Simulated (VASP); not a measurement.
BeGa2:

```xyz
3
Lattice="4.2815 0.0000 0.0000 -2.1407 3.7079 0.0000 0.0000 0.0000 2.7217" Properties=species:S:1:pos:R:3 pbc="T T T"
Be    0.0000    0.0000    0.0000
Ga    0.0000    2.4719    1.3608
Ga    2.1407    1.2360    1.3608
```

* Program: VASP 6.6.1
* Task: relaxation of cell and atoms
* Functional: PBE
* Potentials or basis: VASP PAW PBE potentials, release 64 (Be, Ga_d)
* Cutoff: 600 eV
* k mesh: 6 × 6 × 6
* Occupations: gaussian, width 0.1 eV
* Spin: no spin polarisation

At the start: pressure 6.4 GPa; volume 14.40 Å³/atom.

Question: How do energy, volume and symmetry change on relaxing?

Answer: Over 5 steps the energy falls by 22.3 meV/atom and the volume is 15.59 Å³/atom (+8.3 %); space group P6/mmm (No. 191, to 0.1 Å) before and after.

Step by step:
```csv
step,energy change (eV),largest force (eV/Å),pressure (GPa),volume (Å³)
1,0.0000,0.0000,6.38,43.21
2,-0.0656,0.0000,-0.32,46.89
3,-0.0661,0.0000,0.19,46.55
4,-0.0661,0.0000,0.10,46.62
5,-0.0668,0.0000,-0.08,46.77
```

Final structure:
```
Be Ga
1.0
     4.40715    0.00000    0.00000
    -2.20357    3.81670    0.00000
     0.00000    0.00000    2.78074
Be Ga
1 2
Cartesian
  2.2036 3.8167 0.0000
  0.0000 2.5445 1.3904
  2.2036 1.2722 1.3904
```

Caveat: the k points lie up to 0.38 Å⁻¹ apart in the final cell, too coarse for converged energies and pressures of a metal.

Cost: the PBE cell relaxation behind this (3 atoms in its input) needed 42 s of wall time on one MPI rank of Intel Xeon 6975P-C (Granite Rapids). Launch command: `mpirun -np 1 vasp_std > vasp.out`. The host was shared with other jobs.
